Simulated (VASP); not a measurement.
# KF in VASP: a series of runs

KF is run at these levels: HSE06, PBE0, PBE; tasks: single point, relaxation of the atoms.

Everything below comes from runs of VASP 6.6.1. Logs are shortened: lines on timing, memory, paths and dates and some standing lists are left out, and cuts for length are marked.

## (1) The cell of the first run

The structure is cubic, space group Fm-3m (No. 225). Conventional cell: a = 5.344 Å, b = 5.344 Å, c = 5.344 Å, α = 90.00°, β = 90.00°, γ = 90.00°. Within 3.5 Å of K (site symmetry m-3m) lie 6 F at 2.67 Å. Within 3.5 Å of F (site symmetry m-3m) lie 6 K at 2.67 Å.

## (2) Single point, HSE06

Input file POSCAR:

```
KF
1.0
    0.0000000000      2.6718500000      2.6718500000
    2.6718500000      0.0000000000      2.6718500000
    2.6718500000      2.6718500000      0.0000000000
K F
1 1
Direct
    0.0000000000      0.0000000000      0.0000000000
    0.5000000000      0.5000000000      0.5000000000
```

Input file INCAR.step1:

```
PREC = Accurate
ENCUT = 520
EDIFF = 1E-5
ISMEAR = -1
SIGMA = 0.05
LREAL = F
LASPH = T
NELM = 80
ALGO = Normal
ISIF = 2
LWAVE = T
LCHARG = F
GGA = PE
NBANDS = 15
```

Input file INCAR.step2:

```
PREC = Accurate
ENCUT = 520
EDIFF = 1E-6
ISMEAR = -1
SIGMA = 0.05
LREAL = F
LASPH = T
NELM = 80
ALGO = Normal
ISIF = 2
LWAVE = F
LCHARG = F
GGA = PE
LHFCALC = T
HFSCREEN = 0.2079
PRECFOCK = Normal
ISTART = 1
NBANDS = 15
```

Input file KPOINTS:

```
Automatic mesh
0
Gamma
  6 6 6
```

Potentials or basis: VASP PAW PBE potentials, release 64 (K_sv, F).

Started as:

```bash
> cat potpaw_PBE.64/K_sv/POTCAR potpaw_PBE.64/F/POTCAR > POTCAR
> cp INCAR.step1 INCAR
> mpirun -np 1 vasp_std > vasp.out
> cp INCAR.step2 INCAR
> mpirun -np 1 vasp_std > vasp.out
```

OUTCAR:

```text
PREC = Accurate
   ENCUT = 520
   EDIFF = 1E-6
   ISMEAR = -1
   LREAL = F
   LASPH = T
   NELM = 80
   ISIF = 2
   GGA = PE
   LHFCALC = T
   HFSCREEN = 0.2079
   PRECFOCK = Normal
   ISTART = 1

 ion  position               nearest neighbor table
   1  0.000  0.000  0.000-   2 2.67   2 2.67   2 2.67   2 2.67   2 2.67   2 2.67
   2  0.500  0.500  0.500-   1 2.67   1 2.67   1 2.67   1 2.67   1 2.67   1 2.67

  LATTYP: Found a face centered cubic cell.
 ALAT       =     5.3437000000

  Lattice vectors:

 A1 = (   0.0000000000,   2.6718500000,   2.6718500000)
 A2 = (   2.6718500000,   0.0000000000,   2.6718500000)
 A3 = (   2.6718500000,   2.6718500000,   0.0000000000)

Analysis of symmetry for initial positions (statically):
=====================================================================
 Subroutine PRICEL returns:
 Original cell was already a primitive cell.

 Routine SETGRP: Setting up the symmetry group for a
 face centered cubic supercell.

 Subroutine GETGRP returns: Found 48 space group operations
 (whereof 48 operations were pure point group operations)
 out of a pool of 48 trial point group operations.

The static configuration has the point symmetry O_h .

Analysis of symmetry for dynamics (positions and initial velocities):
=====================================================================
 Subroutine PRICEL returns:
 Original cell was already a primitive cell.

 Routine SETGRP: Setting up the symmetry group for a
 face centered cubic supercell.

 Subroutine GETGRP returns: Found 48 space group operations
 (whereof 48 operations were pure point group operations)
 out of a pool of 48 trial point group operations.

The dynamic configuration has the point symmetry O_h .

 Subroutine INISYM returns: Found 48 space group operations
 (whereof 48 operations are pure point group operations),
 and found     1 'primitive' translations

----------------------------------------------------------------------------------------

                                     Primitive cell

  volume of cell :      38.1475

  direct lattice vectors                    reciprocal lattice vectors
     0.000000000  2.671850000  2.671850000    -0.187136254  0.187136254  0.187136254
     2.671850000  0.000000000  2.671850000     0.187136254 -0.187136254  0.187136254
     2.671850000  2.671850000  0.000000000     0.187136254  0.187136254 -0.187136254

  length of vectors
     3.778566507  3.778566507  3.778566507     0.324129500  0.324129500  0.324129500

  position of ions in fractional coordinates (direct lattice)
     0.000000000  0.000000000  0.000000000
     0.500000000  0.500000000  0.500000000

  ion indices of the primitive-cell ions
   primitive index   ion index
                 1           1
                 2           2

----------------------------------------------------------------------------------------

 KPOINTS: Automatic mesh

Automatic generation of k-mesh.
 Grid dimensions read from file:
 generate k-points for:    6    6    6

 Generating k-lattice:

  Cartesian coordinates                     Fractional coordinates (reciprocal lattice)
    -0.031189376  0.031189376  0.031189376     0.166666667  0.000000000  0.000000000
     0.031189376 -0.031189376  0.031189376     0.000000000  0.166666667  0.000000000
     0.031189376  0.031189376 -0.031189376     0.000000000  0.000000000  0.166666667

  Length of vectors
     0.054021583  0.054021583  0.054021583

  Shift w.r.t. Gamma in fractional coordinates (k-lattice)
     0.000000000  0.000000000  0.000000000

 Subroutine IBZKPT returns following result:
 ===========================================

 Found     16 irreducible k-points:

 Following reciprocal coordinates:
            Coordinates               Weight
  0.000000  0.000000  0.000000      1.000000
  0.166667  0.000000  0.000000      8.000000
  0.333333  0.000000  0.000000      8.000000
  0.500000  0.000000  0.000000      4.000000
  0.166667  0.166667  0.000000      6.000000
  0.333333  0.166667  0.000000     24.000000
[... 8 lines left out ...]
 -0.333333  0.333333  0.166667     24.000000
 -0.333333  0.500000  0.166667     12.000000
   k-points           NKPTS =     16   k-points in BZ     NKDIM =    216   number of bands    NBANDS=     15
   number of dos      NEDOS =    301   number of ions     NIONS =      2
   total plane-waves  NPLWV =  21952
   dimension x,y,z NGX =    28 NGY =   28 NGZ =   28
   dimension x,y,z NGXF=    56 NGYF=   56 NGZF=   56
   ions per type =               1   1
   NGX,Y,Z   is equivalent  to a cutoff of  12.32, 12.32, 12.32 a.u.
   NGXF,Y,Z  is equivalent  to a cutoff of  24.64, 24.64, 24.64 a.u.
 SYSTEM =  unknown system
   PREC   = accura    normal or accurate (medium, high low for compatibility)
   ISTART =      1    job   : 0-new  1-cont  2-samecut
   ICHARG =      0    charge: 1-file 2-atom 10-const
   ISPIN  =      1    spin polarized calculation?
   LNONCOLLINEAR =      F non collinear calculations
   LSORBIT =      F    spin-orbit coupling
   LASPH  =      T    aspherical Exc in radial PAW
   ENCUT  =  520.0 eV  38.22 Ry    6.18 a.u.   7.03  7.03  7.03*2*pi/ulx,y,z
   NELM   =     80;   NELMIN=  2; NELMDL=  0     # of ELM steps
   EDIFF  = 0.1E-05   stopping-criterion for ELM
   LREAL  =      F    real-space projection
   EDIFFG = 0.1E-04   stopping-criterion for IOM
   NSW    =      0    number of steps for IOM
   IBRION =     -1    ionic relax: 0-MD 1-quasi-New 2-CG
   NFREE  =      0    steps in history (QN), initial steepest desc. (CG)
   ISIF   =      2    stress and relaxation
   ISYM   =      3    0-nonsym 1-usesym 2-fastsym
   POTIM  = 0.5000    time-step for ionic-motion
   TEBEG  =    0.0;   TEEND  =   0.0 temperature during run
   PSTRESS=    0.0 pullay stress
   NELECT =      16.0000    total number of electrons
   NUPDOWN=      -1.0000    fix difference up-down
   EMIN   =  10.00;   EMAX   =-10.00  energy-range for DOS
   EFERMI =   0.00;   METHOD = LEGACY
   ISMEAR =    -1;   SIGMA  =   0.05  broadening in eV -4-tet -1-fermi 0-gaus
   EFERMI_NEDOS =   21; number of points for ismear=-14 and -15
   IALGO  =     38    algorithm
   IMIX   =      1    mixing-type and parameters
     AMIX     =   0.40;   BMIX     =  1.00
     AMIX_MAG =   1.60;   BMIX_MAG =  1.00
  volume/ion in A,a.u.               =      19.07       128.72
  Fermi-wavevector in a.u.,A,eV,Ry     =   1.225442  2.315750 20.431978  1.501708
  Thomas-Fermi vector in A             =   2.360480
   LORBIT       =      0    0 simple, 1 ext, 2 COOP (PROOUT), +10 PAW based schemes
   GGA     = PE    functional components
   LHFCALC =     T    Hartree Fock is set to
   PRECFOCK=normal    Normal, Fast or Accurate (Low or Medium for compatibility)
   ENCUT4O =  -1.0   cutoff for four orbital integrals eV
   NKREDX  =     1    reduce k-point grid by
   NKREDY  =     1    reduce k-point grid by
   NKREDZ  =     1    reduce k-point grid by
   AEXX    =    0.2500 exact exchange contribution
   HFSCREEN=    0.2079 screening length (either q_TF or 0.3 A-1)
   HFSCREENC=   0.2079 screening length for correlation (either q_TF or 0.3 A-1)
   ENCUTFOCK=  -1.0 apply spherical cutoff to Coloumb kernel
   IVDW    =     0    specifies the selected vdW correction
   LEPSILON=     F    determine dielectric tensor
   LRPA    =     F    only Hartree local field effects (RPA)
 non-spin polarized calculation
  energy-cutoff  :      520.00
  volume of cell :       38.15
 maximum number of plane-waves:      1034
  NGX = 24; NGY = 24; NGZ = 24

 number of electron      16.0000002 magnetization

 Free energy of the ion-electron system (eV)
  ---------------------------------------------------
  ext. energy  EPLUGINS =         0.00000000
  ---------------------------------------------------
  free energy    TOTEN  =        -9.96527181 eV

  energy without entropy =       -9.96527181  energy(sigma->0) =       -9.96527181

 E-fermi :  -3.1447     XC(G=0):  -6.9414

 val. band max:       -4.3917879615   @ k =   0.0000   0.0000   0.0000
 cond. band min:       3.7696046114   @ k =   0.0000   0.0000   0.0000
 fundamental gap:      8.1613925730
 Fermi energy:        -3.1446601044

 k-point     1 :       0.0000    0.0000    0.0000
  band No.  band energies     occupation
      1     -32.0346      2.00000
      2     -24.5911      2.00000
      3     -13.9268      2.00000
      4     -13.9268      2.00000
      5     -13.9268      2.00000
      6      -4.3918      2.00000
      7      -4.3918      2.00000
      8      -4.3918      2.00000
      9       3.7696      0.00000
     10       8.6182      0.00000
     11       8.6182      0.00000
     12       8.6182      0.00000
     13      10.4579      0.00000
     14      10.4579      0.00000
     15      14.4780      0.00000

 k-point     2 :       0.1667    0.0000    0.0000
  band No.  band energies     occupation
      1     -32.0097      2.00000
      2     -24.6135      2.00000
      3     -13.9954      2.00000
      4     -13.9348      2.00000
      5     -13.9348      2.00000
      6      -4.6147      2.00000
      7      -4.4815      2.00000
      8      -4.4815      2.00000
      9       4.5211      0.00000
     10       8.1631      0.00000
     11       9.0048      0.00000
     12       9.0048      0.00000
     13      10.7334      0.00000
     14      10.7334      0.00000
     15      15.8383      0.00000
[... 221 lines left out ...]
      3     -14.2895      2.00000
      4     -14.2404      2.00000
      5     -14.0056      2.00000
      6      -4.8690      2.00000
      7      -4.6160      2.00000
      8      -4.5933      2.00000
      9       7.3258      0.00000
     10       7.6558      0.00000
     11       9.4560      0.00000
     12      11.3624      0.00000
     13      11.9768      0.00000
     14      13.0646      0.00000
     15      13.6477      0.00000

 k-point    16 :      -0.3333    0.5000    0.1667
  band No.  band energies     occupation
      1     -31.9102      2.00000
      2     -24.6302      2.00000
      3     -14.4192      2.00000
      4     -14.2393      2.00000
      5     -14.0455      2.00000
      6      -4.7143      2.00000
      7      -4.5733      2.00000
      8      -4.5027      2.00000
      9       6.6869      0.00000
     10       8.4009      0.00000
     11       8.9206      0.00000
     12      11.7030      0.00000
     13      12.5311      0.00000
     14      13.0773      0.00000
     15      13.4828      0.00000

------------------------ aborting loop because EDIFF is reached ----------------------------------------

  FORCE on cell =-STRESS in cart. coord.  units (eV):
  Direction    XX          YY          ZZ          XY          YZ          ZX
  --------------------------------------------------------------------------------------
  -------------------------------------------------------------------------------------
  Total        0.1371724      0.1371724      0.1371724      0.0000000     -0.0000000     -0.0000000
  in kB        5.7611765      5.7611765      5.7611765      0.0000000     -0.0000000     -0.0000000
  external PRESSURE =       5.7611765 kB  Pullay stress =       0.0000000 kB

 VOLUME and BASIS-vectors are now :
 -----------------------------------------------------------------------------
  energy-cutoff  :      520.00
  volume of cell :       38.15
      direct lattice vectors                 reciprocal lattice vectors
     0.000000000  2.671850000  2.671850000    -0.187136254  0.187136254  0.187136254
     2.671850000  0.000000000  2.671850000     0.187136254 -0.187136254  0.187136254
     2.671850000  2.671850000  0.000000000     0.187136254  0.187136254 -0.187136254

 POSITION                                       TOTAL-FORCE (eV/Angst)
 -----------------------------------------------------------------------------------
      0.00000      0.00000      0.00000        -0.000000     -0.000000     -0.000000
      2.67185      2.67185      2.67185         0.000000      0.000000      0.000000
 -----------------------------------------------------------------------------------
    total drift:                               -0.000001     -0.000001     -0.000001

  FREE ENERGIE OF THE ION-ELECTRON SYSTEM (eV)
  ---------------------------------------------------
  free  energy   TOTEN  =        -9.9652718061 eV

  energy  without entropy=       -9.9652718061  energy(sigma->0) =       -9.96527181
```

It took 18 min on 1 thread of Intel Xeon Platinum 8488C (Sapphire Rapids), shared host; peak memory 0.28 GiB.

What came out:

```
Free energy            : -9.9653 eV
Pressure               : 0.6 GPa
Band gap on the k mesh : 8.16 eV
```

Caveat: the PAW data sets were made with another functional, which shifts forces and pressure a little.

## (3) Single point, PBE0

POSCAR is that of step 2.

Input file INCAR.step1:

```
SYSTEM = KF
PREC = Accurate
ENCUT = 520
EDIFF = 1E-5
ISMEAR = -1
SIGMA = 0.05
LREAL = .FALSE.
LASPH = .TRUE.
NELM = 100
ALGO = Normal
ISIF = 2
LWAVE = .TRUE.
LCHARG = .FALSE.
GGA = PE
NBANDS = 15
```

Input file INCAR.step2:

```
SYSTEM = KF
PREC = Accurate
ENCUT = 520
EDIFF = 1E-6
ISMEAR = -1
SIGMA = 0.05
LREAL = .FALSE.
LASPH = .TRUE.
NELM = 100
ALGO = Normal
ISIF = 2
LWAVE = .FALSE.
LCHARG = .FALSE.
GGA = PE
LHFCALC = .TRUE.
AEXX = 0.25
PRECFOCK = Normal
ISTART = 1
NBANDS = 15
```

Input file KPOINTS:

```
regular mesh
0
G
  6 6 6
  0 0 0
```

Potentials or basis: VASP PAW PBE potentials, release 64 (K_sv, F).

Started as:

```bash
> cat potpaw_PBE.64/K_sv/POTCAR potpaw_PBE.64/F/POTCAR > POTCAR
> cp INCAR.step1 INCAR
> mpirun -np 1 vasp_std > vasp.out
> cp INCAR.step2 INCAR
> mpirun -np 1 vasp_std > vasp.out
```

Run time: 18 min. Hardware: 1 thread of Intel Xeon Platinum 8488C (Sapphire Rapids), shared host; peak memory 0.18 GiB.

The run converged. Its results:

```
Free energy            : -10.4865 eV
Pressure               : 0.5 GPa
Band gap on the k mesh : 8.94 eV
```

Levels at points of the mesh, in eV from the valence-band top:
```
           k point  band 6  band 7  band 8  band 9  band 10  band 11
(0.00, 0.00, 0.00)    0.00    0.00    0.00    8.94    13.82    13.82
(0.50, 0.00, 0.00)   -0.79   -0.35   -0.35   12.00    13.45    15.35
(0.50, 0.50, 0.00)   -0.20   -0.06   -0.06   11.11    13.42    14.72
```

Caveat: the PAW data sets were made with another functional, which shifts forces and pressure a little.

[end of part 1 of 2]
